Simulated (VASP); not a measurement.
# LiSi32 (a cell with a defect) in VASP: single point with PBE

Aim: the single point of LiSi32 (a cell with a defect) with PBE.

Everything below comes from runs of VASP 6.6.1. Logs are shortened: lines on timing, memory, paths and dates and some standing lists are left out, and cuts for length are marked.

## (1) The cell of the first run

The cell holds a defect, 33 atoms: a = 9.474 Å, b = 9.474 Å, c = 9.474 Å, α = 109.47°, β = 109.47°, γ = 109.47°.

## (2) Single point, PBE (with an interstitial atom, then relaxed in part)

File INCAR:

```
SYSTEM = LiSi32
  ALGO = Normal
  EDIFF = 1E-6
  ENCUT = 520
  GGA = PE
  ISIF = 2
  ISMEAR = 0
  LASPH = .True.
  LCHARG = .True.
  LELF = .True.
  LREAL = Auto
  LVHAR = .True.
  LWAVE = .False.
  NBANDS = 88
  NELECT = 130.0
  NELM = 60
  PREC = Accurate
  SIGMA = 0.01
```

File KPOINTS:

```
Automatic mesh
0
Gamma
  2 2 2
  0.5 0.5 0.5
```

File POSCAR:

```
LiSi32
1.0
    5.4700937543      5.4700937543     -5.4700937543
   -5.4700937543      5.4700937543      5.4700937543
    5.4700937543     -5.4700937543      5.4700937543
Si Li
32 1
Direct
    0.4984113317      0.7477952756      0.9990963041
    0.2498723549      0.7492503237      0.2501435353
   -0.0011563959      0.7477718015      0.4986675913
    0.4984412613      0.9987624029      0.7481625930
    0.7403941558      0.7402302889      0.7406460012
    0.2573584919      0.9987520723      0.9991363846
   -0.0011053542     -0.0012231559      0.2576511058
    0.4993056339      0.2482021959      0.4995469501
    0.7478829390     -0.0012705468      0.4986601205
    0.2498823504      0.2497349318      0.7496595424
   -0.0011462807      0.2572710070     -0.0009171171
    0.4993246284      0.4992103285      0.2485982786
    0.7494155732      0.2497385948      0.2501387722
    0.2483659523      0.4992178728      0.4995925889
   -0.0011188974      0.4983094504      0.7481546291
    0.7478803924      0.4983086820     -0.0008660645
    0.2488754681      0.4987436907      0.7491226013
   -0.0011332627      0.5050030550     -0.0008665709
    0.7488614704      0.4987406274      0.2491273106
    0.2488662651      0.7487646552      0.4991703938
    0.4926617774      0.4925313175      0.4929069184
   -0.0011187725      0.7475575185      0.7479298702
    0.7476757548      0.7475690145     -0.0008377674
    0.2500636905     -0.0012984202      0.2503218570
    0.4988695164      0.7487394724      0.2490835260
   -0.0011193570     -0.0012274405      0.5053590120
    0.7476619906     -0.0012884679      0.7479031367
    0.2500830179      0.2499657990     -0.0008688118
    0.5050945352     -0.0012086975     -0.0008554289
   -0.0011107499      0.2499898327      0.2503260487
    0.7488784403      0.2487426033      0.4991520748
    0.4988969656      0.2487524554      0.7491082071
   -0.0011465778     -0.0011543793     -0.0008281951
```

Potentials or basis: VASP PAW PBE potentials, release 64 (Si, Li_sv).

Launch:

```
$ cat potpaw_PBE.64/Si/POTCAR potpaw_PBE.64/Li_sv/POTCAR > POTCAR
$ mpirun -np 1 vasp_std > vasp.out
```

OUTCAR:

```text
SYSTEM = LiSi32
   EDIFF = 1E-6
   ENCUT = 520
   GGA = PE
   ISIF = 2
   ISMEAR = 0
   LASPH = .True.
   LREAL = Auto
   NELECT = 130.0
   NELM = 60
   PREC = Accurate

 ion  position               nearest neighbor table
   1  0.498  0.748  0.999-  29 2.36  23 2.36  25 2.36  17 2.36
   2  0.250  0.749  0.250-  18 2.36  24 2.36  25 2.36  20 2.36
   3  0.999  0.748  0.499-  26 2.36  22 2.36  19 2.36  20 2.36
   4  0.498  0.999  0.748-  29 2.36  27 2.36  20 2.36  32 2.36
   5  0.740  0.740  0.741-  21 2.35  22 2.40  27 2.40  23 2.40  33 2.45
   6  0.257  0.999  0.999-  29 2.35  22 2.40  24 2.40  28 2.40  33 2.45
   7  0.999  0.999  0.258-  26 2.35  24 2.40  23 2.40  30 2.40  33 2.45
   8  0.499  0.248  0.500-  21 2.36  24 2.36  32 2.36  31 2.36
   9  0.748  0.999  0.499-  26 2.36  27 2.36  31 2.36  25 2.36
  10  0.250  0.250  0.750-  26 2.36  28 2.36  17 2.36  32 2.36
  11  0.999  0.257  0.999-  18 2.35  27 2.40  28 2.40  30 2.40  33 2.45
  12  0.499  0.499  0.249-  21 2.36  28 2.36  19 2.36  25 2.36
  13  0.749  0.250  0.250-  29 2.36  30 2.36  19 2.36  31 2.36
  14  0.248  0.499  0.500-  21 2.36  30 2.36  17 2.36  20 2.36
  15  0.999  0.498  0.748-  18 2.36  22 2.36  31 2.36  17 2.36
  16  0.748  0.498  0.999-  18 2.36  23 2.36  32 2.36  19 2.36
  17  0.249  0.499  0.749-  14 2.36   1 2.36  10 2.36  15 2.36
  18  0.999  0.505  0.999-  11 2.35  15 2.36  16 2.36   2 2.36
  19  0.749  0.499  0.249-  12 2.36   3 2.36  16 2.36  13 2.36
  20  0.249  0.749  0.499-  14 2.36   4 2.36   3 2.36   2 2.36
  21  0.493  0.493  0.493-   5 2.35  14 2.36  12 2.36   8 2.36
  22  0.999  0.748  0.748-   3 2.36  15 2.36   5 2.40   6 2.40  33 2.75
  23  0.748  0.748  0.999-   1 2.36  16 2.36   7 2.40   5 2.40  33 2.75
  24  0.250  0.999  0.250-   8 2.36   2 2.36   6 2.40   7 2.40  33 2.75
  25  0.499  0.749  0.249-  12 2.36   1 2.36   2 2.36   9 2.36
  26  0.999  0.999  0.505-   7 2.35   9 2.36  10 2.36   3 2.36
  27  0.748  0.999  0.748-   9 2.36   4 2.36   5 2.40  11 2.40  33 2.75
  28  0.250  0.250  0.999-  12 2.36  10 2.36   6 2.40  11 2.40  33 2.75
  29  0.505  0.999  0.999-   6 2.35   1 2.36  13 2.36   4 2.36
  30  0.999  0.250  0.250-  14 2.36  13 2.36   7 2.40  11 2.40  33 2.75
  31  0.749  0.249  0.499-   9 2.36  15 2.36   8 2.36  13 2.36
  32  0.499  0.249  0.749-   8 2.36  16 2.36   4 2.36  10 2.36
  33  0.999  0.999  0.999-  11 2.45   7 2.45   5 2.45   6 2.45  30 2.75  27 2.75  28 2.75  23 2.75
                            24 2.75  22 2.75

  LATTYP: Found a body centered cubic cell.
 ALAT       =    10.9401875086

  Lattice vectors:

 A1 = (   5.4700937543,   5.4700937543,  -5.4700937543)
 A2 = (  -5.4700937543,   5.4700937543,   5.4700937543)
 A3 = (   5.4700937543,  -5.4700937543,   5.4700937543)

Analysis of symmetry for initial positions (statically):
=====================================================================
 Subroutine PRICEL returns:
 Original cell was already a primitive cell.

 Routine SETGRP: Setting up the symmetry group for a
 body centered cubic supercell.

 Subroutine GETGRP returns: Found  1 space group operations
 (whereof  1 operations were pure point group operations)
 out of a pool of 48 trial point group operations.

The static configuration has the point symmetry C_1 .

Analysis of symmetry for dynamics (positions and initial velocities):
=====================================================================
 Subroutine PRICEL returns:
 Original cell was already a primitive cell.

 Routine SETGRP: Setting up the symmetry group for a
 body centered cubic supercell.

 Subroutine GETGRP returns: Found  1 space group operations
 (whereof  1 operations were pure point group operations)
 out of a pool of 48 trial point group operations.

The dynamic configuration has the point symmetry C_1 .

 Subroutine INISYM returns: Found  1 space group operations
 (whereof  1 operations are pure point group operations),
 and found     1 'primitive' translations

----------------------------------------------------------------------------------------

                                     Primitive cell

  volume of cell :     654.7030

  direct lattice vectors                    reciprocal lattice vectors
     5.470093754  5.470093754 -5.470093754     0.091406112  0.091406112  0.000000000
    -5.470093754  5.470093754  5.470093754     0.000000000  0.091406112  0.091406112
     5.470093754 -5.470093754  5.470093754     0.091406112  0.000000000  0.091406112

  length of vectors
     9.474480305  9.474480305  9.474480305     0.129267763  0.129267763  0.129267763

  position of ions in fractional coordinates (direct lattice)
     0.498411332  0.747795276  0.999096304
     0.249872355  0.749250324  0.250143535
     0.998843604  0.747771802  0.498667591
     0.498441261  0.998762403  0.748162593
     0.740394156  0.740230289  0.740646001
     0.257358492  0.998752072  0.999136385
[... 25 lines left out ...]
     0.498896966  0.248752455  0.749108207
     0.998853422  0.998845621  0.999171805

  ion indices of the primitive-cell ions
   primitive index   ion index
                 1           1
                 2           2
                 3           3
                 4           4
                 5           5
                 6           6
[... 25 lines left out ...]
                32          32
                33          33

----------------------------------------------------------------------------------------

 KPOINTS: Automatic mesh

Automatic generation of k-mesh.
 Grid dimensions read from file:
 generate k-points for:    2    2    2

 Generating k-lattice:

  Cartesian coordinates                     Fractional coordinates (reciprocal lattice)
     0.045703056  0.045703056  0.000000000     0.500000000  0.000000000  0.000000000
     0.000000000  0.045703056  0.045703056     0.000000000  0.500000000  0.000000000
     0.045703056  0.000000000  0.045703056     0.000000000  0.000000000  0.500000000

  Length of vectors
     0.064633881  0.064633881  0.064633881

  Shift w.r.t. Gamma in fractional coordinates (k-lattice)
     0.500000000  0.500000000  0.500000000

 Subroutine IBZKPT returns following result:
 ===========================================

 Found      4 irreducible k-points:

 Following reciprocal coordinates:
            Coordinates               Weight
  0.250000  0.250000  0.250000      2.000000
 -0.250000  0.250000  0.250000      2.000000
  0.250000 -0.250000  0.250000      2.000000
  0.250000  0.250000 -0.250000      2.000000
   k-points           NKPTS =      4   k-points in BZ     NKDIM =      4   number of bands    NBANDS=     88
   number of dos      NEDOS =    301   number of ions     NIONS =     33
   total plane-waves  NPLWV = 343000
   dimension x,y,z NGX =    70 NGY =   70 NGZ =   70
   dimension x,y,z NGXF=   140 NGYF=  140 NGZF=  140
   ions per type =              32   1
   NGX,Y,Z   is equivalent  to a cutoff of  12.28, 12.28, 12.28 a.u.
   NGXF,Y,Z  is equivalent  to a cutoff of  24.57, 24.57, 24.57 a.u.
 SYSTEM =  LiSi32
   PREC   = accura    normal or accurate (medium, high low for compatibility)
   ISTART =      0    job   : 0-new  1-cont  2-samecut
   ICHARG =      2    charge: 1-file 2-atom 10-const
   ISPIN  =      1    spin polarized calculation?
   LNONCOLLINEAR =      F non collinear calculations
   LSORBIT =      F    spin-orbit coupling
   LASPH  =      T    aspherical Exc in radial PAW
   ENCUT  =  520.0 eV  38.22 Ry    6.18 a.u.  17.62 17.62 17.62*2*pi/ulx,y,z
   NELM   =     60;   NELMIN=  2; NELMDL= -5     # of ELM steps
   EDIFF  = 0.1E-05   stopping-criterion for ELM
   LREAL  =      T    real-space projection
   EDIFFG = 0.1E-04   stopping-criterion for IOM
   NSW    =      0    number of steps for IOM
   IBRION =     -1    ionic relax: 0-MD 1-quasi-New 2-CG
   NFREE  =      0    steps in history (QN), initial steepest desc. (CG)
   ISIF   =      2    stress and relaxation
   ISYM   =      2    0-nonsym 1-usesym 2-fastsym
   POTIM  = 0.5000    time-step for ionic-motion
   TEBEG  =    0.0;   TEEND  =   0.0 temperature during run
   PSTRESS=    0.0 pullay stress
   NELECT =     130.0000    total number of electrons
   NUPDOWN=      -1.0000    fix difference up-down
   EMIN   =  10.00;   EMAX   =-10.00  energy-range for DOS
   EFERMI =   0.00;   METHOD = LEGACY
   ISMEAR =     0;   SIGMA  =   0.01  broadening in eV -4-tet -1-fermi 0-gaus
   EFERMI_NEDOS =   21; number of points for ismear=-14 and -15
   IALGO  =     38    algorithm
   IMIX   =      4    mixing-type and parameters
     AMIX     =   0.40;   BMIX     =  1.00
     AMIX_MAG =   1.60;   BMIX_MAG =  1.00
  volume/ion in A,a.u.               =      19.84       133.88
  Fermi-wavevector in a.u.,A,eV,Ry     =   0.955083  1.804845 12.411014  0.912184
  Thomas-Fermi vector in A             =   2.083889
   LORBIT       =      0    0 simple, 1 ext, 2 COOP (PROOUT), +10 PAW based schemes
   GGA     = PE    functional components
   LHFCALC =     F    Hartree Fock is set to
   AEXX    =    0.0000 exact exchange contribution
   IVDW    =     0    specifies the selected vdW correction
   LEPSILON=     F    determine dielectric tensor
   LRPA    =     F    only Hartree local field effects (RPA)
 non-spin polarized calculation
 Gauss-broadening in eV      SIGMA  =   0.01
  energy-cutoff  :      520.00
  volume of cell :      654.70
 maximum number of plane-waves:     17628
 NGX is ok and might be reduce to    70

 number of electron     129.9999997 magnetization

 Free energy of the ion-electron system (eV)
  ---------------------------------------------------
  ext. energy  EPLUGINS =         0.00000000
  ---------------------------------------------------
  free energy    TOTEN  =      -181.59981054 eV

  energy without entropy =     -181.59981054  energy(sigma->0) =     -181.59981054

 E-fermi :   5.0810     XC(G=0):  -9.3513

 val. band max:        4.9866560099   @ k =   0.2500   0.2500   0.2500
 cond. band min:       6.3527043677   @ k =  -0.2500   0.2500   0.2500
 fundamental gap:      1.3660483578
 Fermi energy:         5.0809852368

 k-point     1 :       0.2500    0.2500    0.2500
  band No.  band energies     occupation
      1     -40.6830      2.00000
      2      -5.3683      2.00000
      3      -5.3178      2.00000
      4      -5.3178      2.00000
      5      -5.3178      2.00000
      6      -3.5352      2.00000
[... 309 lines left out ...]
     76       8.0057      0.00000
     77       8.0958      0.00000
 [bands above 77 left out]

------------------------ aborting loop because EDIFF is reached ----------------------------------------

  FORCE on cell =-STRESS in cart. coord.  units (eV):
  Direction    XX          YY          ZZ          XY          YZ          ZX
  --------------------------------------------------------------------------------------
  -------------------------------------------------------------------------------------
  Total       -6.5994924     -6.5922623     -6.5942997      0.0046904      0.0086480      0.0093954
  in kB      -16.1501595    -16.1324660    -16.1374519      0.0114784      0.0211633      0.0229923
  external PRESSURE =     -16.1400258 kB  Pullay stress =       0.0000000 kB

 VOLUME and BASIS-vectors are now :
 -----------------------------------------------------------------------------
  energy-cutoff  :      520.00
  volume of cell :      654.70
      direct lattice vectors                 reciprocal lattice vectors
     5.470093754  5.470093754 -5.470093754     0.091406112  0.091406112  0.000000000
    -5.470093754  5.470093754  5.470093754     0.000000000  0.091406112  0.091406112
     5.470093754 -5.470093754  5.470093754     0.091406112  0.000000000  0.091406112

 POSITION                                       TOTAL-FORCE (eV/Angst)
 -----------------------------------------------------------------------------------
      4.10100      1.35172      6.82930         0.001586      0.000156      0.000214
     -1.36334      4.09699      4.09995        -0.003605      0.001278      0.000830
      4.10114      6.82639      1.35437         0.001896      0.001366      0.001110
      1.35572      4.09732      6.82932         0.001382      0.002298      0.000485
      4.05230      4.04775      4.05051        -0.000475      0.000943      0.001930
      1.40988      1.40567      9.52086         0.000184      0.000322      0.001722
[... 25 lines left out ...]
      5.46601     -0.00798      2.72938        -0.000709     -0.002688      0.000968
      5.46561      5.46204      5.46552        -0.000497     -0.002033     -0.003581
 -----------------------------------------------------------------------------------
    total drift:                                0.001167      0.011694      0.001219

  FREE ENERGIE OF THE ION-ELECTRON SYSTEM (eV)
  ---------------------------------------------------
  free  energy   TOTEN  =      -181.5998105411 eV

  energy  without entropy=     -181.5998105411  energy(sigma->0) =     -181.59981054
```

Run time: 8.3 min. Hardware: 1 thread of Intel Xeon Platinum 8259CL at 2.50GHz (Skylake/Cascade Lake), shared host; peak memory 0.73 GiB.

Results:

```
Free energy   : -181.5998 eV
Largest force : 0.004 eV/Å
```

Forces in eV/Å, atoms in the order of the input:
```
Si   0.002  0.000  0.000
Si  -0.004  0.001  0.001
Si   0.002  0.001  0.001
Si   0.001  0.002  0.000
Si   0.000  0.001  0.002
Si   0.000  0.000  0.002
Si   0.000  0.003  0.000
Si   0.000  0.001  0.001
Si   0.002  0.001  0.001
Si   0.000 -0.002  0.000
Si   0.002 -0.001  0.001
Si   0.001  0.000  0.000
Si   0.000  0.001 -0.002
Si   0.000  0.000 -0.001
Si   0.000  0.003  0.002
Si   0.000  0.001  0.001
Si   0.000 -0.002 -0.001
Si   0.002  0.000  0.000
Si   0.000 -0.002 -0.001
Si   0.000  0.000 -0.002
Si   0.001  0.001  0.001
Si   0.000 -0.002 -0.003
Si   0.000 -0.001 -0.002
Si   0.000  0.000  0.000
Si   0.000 -0.002  0.001
Si   0.000  0.002 -0.001
Si  -0.003 -0.001  0.001
Si  -0.001  0.001 -0.001
Si   0.000 -0.001  0.001
Si   0.000 -0.002  0.001
Si  -0.002  0.000 -0.001
Si  -0.001 -0.003  0.001
Li   0.000 -0.002 -0.004
```

Caveat: the cell carries a net charge on a neutralising background, which shifts energy and pressure; the cell differs from its parent crystal (with an interstitial atom, then relaxed in part); the cell is charged against a uniform background, so pressure and absolute levels hang on convention; the cutoff is under 1.25 times the usual one of these potentials, so pressure, stress and relaxed cells hold a basis-set (Pulay) error.
